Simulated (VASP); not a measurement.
# BAs in VASP: single point with PBE+D3(BJ)

Aim: the single point of BAs with PBE+D3(BJ).

Everything below comes from runs of VASP 6.6.1. Logs are shortened: lines on timing, memory, paths and dates and some standing lists are left out, and cuts for length are marked.

**1. The cell of the first run**

The cell holds a slab with vacuum, 2 atoms: a = 3.375 Å, b = 3.375 Å, c = 21.060 Å, α = 90.00°, β = 90.00°, γ = 120.00°.

**2. Single point, PBE+D3(BJ)**

INCAR

```
ALGO     = Normal         # electronic algorithm
DIPOL    = 0.5 0.5 0.644
EDIFF    = 1E-6           # SCF threshold, eV
ENCUT    = 420            # plane-wave cutoff, eV
GGA      = PE             # functional
GGA_COMPAT= F            
IDIPOL   = 3            
ISIF     = 2              # what is computed and relaxed
ISMEAR   = 0              # smearing method
IVDW     = 12             # dispersion correction
LASPH    = T              # aspherical terms in the spheres
LCHARG   = F              # write CHGCAR
LDIPOL   = T            
LREAL    = F              # projectors in reciprocal space
LWAVE    = F              # write WAVECAR
NBANDS   = 11             # bands
NELM     = 120            # most SCF steps
NELMDL   = -8           
PREC     = Accurate       # precision mode
SIGMA    = 0.04           # smearing width, eV
```

KPOINTS

```
k-points
0
Gamma
  12 12 1
```

POSCAR

```
BAs
1.0
    3.3751401849      0.0000000000      0.0000000000
   -1.6875700924      2.9229571414      0.0000000000
    0.0000000000      0.0000000000     21.0600000000
B As
1 1
Direct
    0.3333333333      0.6666666667      0.6451215506
    0.0000000000      0.0000000000      0.6436374956
```

Potentials or basis: VASP PAW PBE potentials, release 64 (B, As).

Launch:

```bash
cat potpaw_PBE.64/B/POTCAR potpaw_PBE.64/As/POTCAR > POTCAR
mpirun -np 1 vasp_std > vasp.out
```

OUTCAR:

```text
EDIFF = 1E-6
   ENCUT = 420
   GGA = PE
   ISIF = 2
   ISMEAR = 0
   IVDW = 12
   LASPH = T
   LREAL = F
   NELM = 120
   NELMDL = -8
   PREC = Accurate
 IVDW          = 12

 ion  position               nearest neighbor table
   1  0.333  0.667  0.645-   2 1.95   2 1.95   2 1.95
   2  0.000  0.000  0.644-   1 1.95   1 1.95   1 1.95

  LATTYP: Found a hexagonal cell.
 ALAT       =     3.3751401849
 C/A-ratio  =     6.2397408245

  Lattice vectors:

 A1 = (   3.3751401849,   0.0000000000,   0.0000000000)
 A2 = (  -1.6875700924,   2.9229571414,   0.0000000000)
 A3 = (   0.0000000000,   0.0000000000,  21.0600000000)

Analysis of symmetry for initial positions (statically):
=====================================================================
 Subroutine PRICEL returns:
 Original cell was already a primitive cell.

 Routine SETGRP: Setting up the symmetry group for a
 hexagonal supercell.

 Subroutine GETGRP returns: Found  6 space group operations
 (whereof  6 operations were pure point group operations)
 out of a pool of 24 trial point group operations.

The static configuration has the point symmetry C_3v.

Analysis of symmetry for dynamics (positions and initial velocities):
=====================================================================
 Subroutine PRICEL returns:
 Original cell was already a primitive cell.

 Routine SETGRP: Setting up the symmetry group for a
 hexagonal supercell.

 Subroutine GETGRP returns: Found  6 space group operations
 (whereof  6 operations were pure point group operations)
 out of a pool of 24 trial point group operations.

The dynamic configuration has the point symmetry C_3v.

 Subroutine INISYM returns: Found  6 space group operations
 (whereof  6 operations are pure point group operations),
 and found     1 'primitive' translations

----------------------------------------------------------------------------------------

                                     Primitive cell

  volume of cell :     207.7651

  direct lattice vectors                    reciprocal lattice vectors
     3.375140185  0.000000000  0.000000000     0.296283990  0.171059641  0.000000000
    -1.687570092  2.922957141  0.000000000     0.000000000  0.342119283  0.000000000
     0.000000000  0.000000000 21.060000000     0.000000000  0.000000000  0.047483381

  length of vectors
     3.375140185  3.375140185 21.060000000     0.342119282  0.342119283  0.047483381

  position of ions in fractional coordinates (direct lattice)
     0.333333333  0.666666667  0.645121551
     0.000000000  0.000000000  0.643637496
[... 87 lines left out ...]
   EFERMI_NEDOS =   21; number of points for ismear=-14 and -15
   IALGO  =     38    algorithm
   IMIX   =      4    mixing-type and parameters
     AMIX     =   0.40;   BMIX     =  1.00
     AMIX_MAG =   1.60;   BMIX_MAG =  1.00
  volume/ion in A,a.u.               =     103.88       701.03
  Fermi-wavevector in a.u.,A,eV,Ry     =   0.552816  1.044671  4.158016  0.305606
  Thomas-Fermi vector in A             =   1.585420
   LORBIT       =      0    0 simple, 1 ext, 2 COOP (PROOUT), +10 PAW based schemes
   GGA     = PE    functional components
   LHFCALC =     F    Hartree Fock is set to
   AEXX    =    0.0000 exact exchange contribution
   IVDW    =    12    specifies the selected vdW correction
   LEPSILON=     F    determine dielectric tensor
   LRPA    =     F    only Hartree local field effects (RPA)
 non-spin polarized calculation
 Gauss-broadening in eV      SIGMA  =   0.04
  energy-cutoff  :      420.00
  volume of cell :      207.77
 maximum number of plane-waves:      4092
 NGX is ok and might be reduce to    24
   NGX = 11   NGY = 11   NGZ = 71

 dipolmoment           0.000000      0.000000     -0.000001 electrons x Angstroem

 number of electron       7.9999999 magnetization

 dipolmoment           0.000000      0.000000      0.001420 electrons x Angstroem

 Free energy of the ion-electron system (eV)
  ---------------------------------------------------
  ext. energy  EPLUGINS =         0.00000000
  ---------------------------------------------------
  free energy    TOTEN  =       -10.64043189 eV

  energy without entropy =      -10.64043189  energy(sigma->0) =      -10.64043189

 E-fermi :  -3.2546     XC(G=0):  -2.0652

 val. band max:       -3.4909237177   @ k =   0.3333   0.3333   0.0000
 cond. band min:      -2.7457961551   @ k =   0.3333   0.3333   0.0000
 fundamental gap:      0.7451275626
 Fermi energy:        -3.2546055569

 k-point     1 :       0.0000    0.0000    0.0000
  band No.  band energies     occupation
      1     -17.3458      2.00000
      2      -7.4463      2.00000
      3      -5.0094      2.00000
      4      -5.0094      2.00000
      5       0.1100      0.00000
      6       0.3981      0.00000
      7       1.1567      0.00000
      8       1.3510      0.00000
      9       1.3510      0.00000
     10       1.4792      0.00000
     11       2.3887      0.00000
[... 239 lines left out ...]
 k-point    19 :       0.3333    0.3333    0.0000
  band No.  band energies     occupation
      1     -14.4195      2.00000
      2     -11.4042      2.00000
      3      -9.5068      2.00000
      4      -3.4909      2.00000
      5      -2.7458      0.00000
      6       2.9027      0.00000
      7       3.1525      0.00000
      8       4.9892      0.00000
      9       5.6759      0.00000
     10       6.0342      0.00000
     11       6.4611      0.00000

------------------------ aborting loop because EDIFF is reached ----------------------------------------

 vacuum level on the upper side and lower side of the slab       (xc-potential included)        -0.162        -0.187

 Edisp (eV)   -0.26247

 E8    (eV) :    -0.1114

  FORCE on cell =-STRESS in cart. coord.  units (eV):
  Direction    XX          YY          ZZ          XY          YZ          ZX
  --------------------------------------------------------------------------------------
  -------------------------------------------------------------------------------------
  Total       0.19334     0.19334    -0.00766     0.00000    -0.00000     0.00000
  in kB       1.49092     1.49092    -0.05911     0.00000    -0.00000     0.00000
  external pressure =        0.97 kB  Pullay stress =        0.00 kB

 VOLUME and BASIS-vectors are now :
 -----------------------------------------------------------------------------
  energy-cutoff  :      420.00
  volume of cell :      207.77
      direct lattice vectors                 reciprocal lattice vectors
     3.375140185  0.000000000  0.000000000     0.296283990  0.171059641  0.000000000
    -1.687570092  2.922957141  0.000000000     0.000000000  0.342119283  0.000000000
     0.000000000  0.000000000 21.060000000     0.000000000  0.000000000  0.047483381

 POSITION                                       TOTAL-FORCE (eV/Angst)
 -----------------------------------------------------------------------------------
     -0.00000      1.94864     13.58626         0.000000     -0.000000     -0.035423
      0.00000      0.00000     13.55501        -0.000000      0.000000      0.035423
 -----------------------------------------------------------------------------------
    total drift:                               -0.000001      0.000000     -0.000080

  FREE ENERGIE OF THE ION-ELECTRON SYSTEM (eV)
  ---------------------------------------------------
  free  energy   TOTEN  =       -10.9029045413 eV

  energy  without entropy=      -10.9029045413  energy(sigma->0) =      -10.90290454

 vacuum level on the upper side and lower side of the slab         1.272         1.245
```

stdout:

```text
POSCAR found type information on POSCAR B As
 POSCAR found :  2 types and       2 ions
 scaLAPACK will be used
 LDA part: xc-table for (Slater+PW92), standard interpolation
 POSCAR, INCAR and KPOINTS ok, starting setup
 FFT: planning ... GRIDC
 FFT: planning ... GRID_SOFT
 FFT: planning ... GRID
 WAVECAR not read
 entering main loop
```

It took 63 s on 1 thread of AMD EPYC 7R43 (Zen 3), shared host; peak memory 0.23 GiB.

What came out:

* Free energy: -10.9029 eV
* Largest force: 0.035 eV/Å
* Band gap on the k mesh: 0.75 eV
* Dispersion energy per atom: -0.131 eV

Forces on the atoms (eV/Å):
```
B    0.000  0.000 -0.035
As   0.000  0.000  0.035
```

Levels at points of the mesh, in eV from the valence-band top:
| k point | band 1 | band 2 | band 3 | band 4 | band 5 | band 6 | band 7 | band 8 |
| --- | --- | --- | --- | --- | --- | --- | --- | --- |
| (0.00, 0.00, 0.00) | -13.85 | -3.96 | -1.52 | -1.52 | 3.60 | 3.89 | 4.65 | 4.84 |
| (0.50, 0.00, 0.00) | -11.43 | -8.24 | -3.60 | -1.05 | 1.44 | 2.53 | 7.49 | 8.09 |
